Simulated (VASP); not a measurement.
## Ta3N: single point with PBEsol

Ta3N:

```
CELL_PARAMETERS angstrom
3.12052 0.00000 0.00000
-1.56026 2.70245 0.00000
0.00000 0.00000 7.44993
ATOMIC_POSITIONS crystal
Ta 0.00000 0.00000 0.50000
Ta 0.33333 0.66667 0.17259
Ta 0.66667 0.33333 0.82741
N 0.00000 0.00000 0.00000
```

This cell differs from its parent crystal: strain +0.040 along x and y, +0.000 along z.

```
Program                : VASP 6.6.1
Task                   : single point
Functional             : PBEsol
Potentials or basis    : VASP PAW PBE potentials, release 64 (Ta_pv, N)
Cutoff                 : 520 eV
k mesh                 : 18 × 18 × 8
Occupations            : gaussian, width 0.15 eV
Spin                   : no spin polarisation
Dipole correction      : no
Further INCAR settings : ALGO = Normal; EDIFF = 1e-06; NBANDS = 27
```

| Property | Result |
| --- | --- |
| Pressure | -17.3 GPa |
| Largest force | 0.655 eV/Å |
| Band gap on the k mesh | zero (bands 19 and 20 overlap by 0.81 eV) |

Forces in eV/Å, atoms in the order of the input:
```
Ta   0.000  0.000  0.000
Ta   0.000  0.000 -0.655
Ta   0.000  0.000  0.655
N    0.000  0.000  0.000
```

Stress tensor (GPa, compression positive):
```
-18.74   0.00   0.00
  0.00 -18.74   0.00
  0.00   0.00 -14.51
```

Levels at points of the mesh, in eV from the Fermi level:
```tsv
k point	band 15	band 16	band 17	band 18	band 19	band 20	band 21	band 22	band 23	band 24
(0.00, 0.00, 0.00)	-3.18	-1.23	-0.62	-0.62	0.01	0.14	0.14	1.10	1.82	1.82
(0.50, 0.00, 0.00)	-3.59	-2.94	-1.24	-0.41	0.48	0.50	0.75	2.95	3.88	3.93
(0.00, 0.00, 0.50)	-3.48	-0.97	-0.94	-0.35	-0.35	0.44	0.44	1.15	1.15	1.38
(0.50, 0.00, 0.50)	-3.57	-2.69	-1.40	-1.05	0.07	0.94	1.19	2.25	3.82	3.91
```

Wall time 2.6 min on 1 thread of Intel(R) Xeon(R) 6975P-C (Granite Rapids), on a shared host, peak memory 0.46 GiB.

Caveat: the cell differs from its parent crystal (strain +0.040 along x and y, +0.000 along z); the cell stands under tension; the PAW data sets were made with another functional, which shifts forces and pressure a little; spin-orbit coupling is left out, which moves the levels of the heavy elements.
